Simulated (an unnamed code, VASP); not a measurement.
**CdSe: VASP beside the unnamed code**

```
Cd Se
1.0
     4.22771    0.00000    0.00000
    -2.11386    3.66131    0.00000
     0.00000    0.00000    7.04520
Cd Se
2 2
Cartesian
  0.0000 2.4409 0.0170
  2.1139 1.2204 3.5396
  0.0000 2.4409 2.6320
  2.1139 1.2204 6.1546
```

Change from the starting cell: strained cell.

Alike in both runs: functional LDA; k mesh 9 × 9 × 4; occupations gaussian, width 0.02 eV; no spin polarisation.

The unnamed code relaxed the structure, and its values are those at the end. VASP's run is a single point on that final structure, the one shown.

|  | VASP | unnamed code |
| --- | --- | --- |
| version | VASP 6.6.1 | unnamed code |
| potentials or method | VASP PAW LDA potentials, release 64 (Cd, Se) | scalar-relativistic, plane waves, PAW |
| plane-wave cutoff (eV) | 500 | 420 |
| valence electrons in the cell | 36 | 72 |

|  | VASP | unnamed code | unnamed code less VASP |
| --- | --- | --- | --- |
| gap on the k mesh at the Fermi level (eV) | 0.44 | 0.41 | -0.032 |
| least direct gap on the mesh (eV) | 0.44 | 0.41 | -0.032 |
| pressure (GPa) | 0.1 | -0.3 | -0.48 |

LDA's correlation is that of Perdew and Zunger in VASP and of Perdew and Wang (1992) in the unnamed code. VASP's potentials hold 36 valence electrons a cell and the unnamed code's 72, so a difference there can come from the potentials and not from the codes. The unnamed code's warnings: stress scf threshold loose.

Time and hardware:

- unnamed code: 4.6 s of wall time on 4 threads of an Intel Xeon Platinum 8488C (Sapphire Rapids), started by `dft run input.yaml --threads 4 --pin off --max-ram 10240MiB --backend cpu --events-out ev --progress --plain --runs-dir out`.

Each time is that of a single run on a shared host, so it is rough. The unnamed code's time covers its whole relaxation, of 2 steps. The unnamed code was a development build.
